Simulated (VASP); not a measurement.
The system is ZnCo3.

```
Zn Co
1.0
     0.00000    2.84463    2.84463
     2.84463    0.00000    2.84463
     2.84463    2.84463    0.00000
Zn Co
1 3
Direct
  0.00000 0.00000 0.00000
  0.25000 0.25000 0.25000
  0.75000 0.75000 0.75000
  0.50000 0.50000 0.50000
```

Base run:

```yaml
Program: VASP 6.6.1
Functional: LDA
Potentials_or_basis: VASP PAW LDA potentials, release 64 (Zn, Co)
Cutoff: 600 eV
k_mesh: 7 × 7 × 7
Occupations: fermi-dirac, width 0.05 eV
Spin: collinear spin, ferromagnetic start
Starting_moments: "[0.09, 2.31, 2.31, 2.51] μB"
Fixed_moment: 6.8 μB
```

Its results: pressure -5.4 GPa; site moments Zn +0.11; Co +2.11, +2.27 (each value once) μB.

Q: The run is repeated on the same cell with these changes: fixed moment from 6.8 μB to 4.5 μB; moments at the start from [0.09, 2.31, 2.31, 2.51] to [-0.03, 1.54, 1.54, 2.04]. What comes out?

A: Pressure -15.3 GPa; site moments Zn -0.03; Co +1.38, +1.80 (each value once) μB.

Caveats: the cell stands under tension; the total moment is fixed, so each spin has its own Fermi level and the state may be an excited one.

Timing: of two timed runs behind this (LDA single point; inputs of 4 atoms), the shorter needed 2.1 min of wall time and the longer 2.2 min, on one MPI rank of Intel Xeon 8259CL. Launch command: `mpirun -np 1 vasp_std > vasp.out`. The hosts were shared with other jobs.
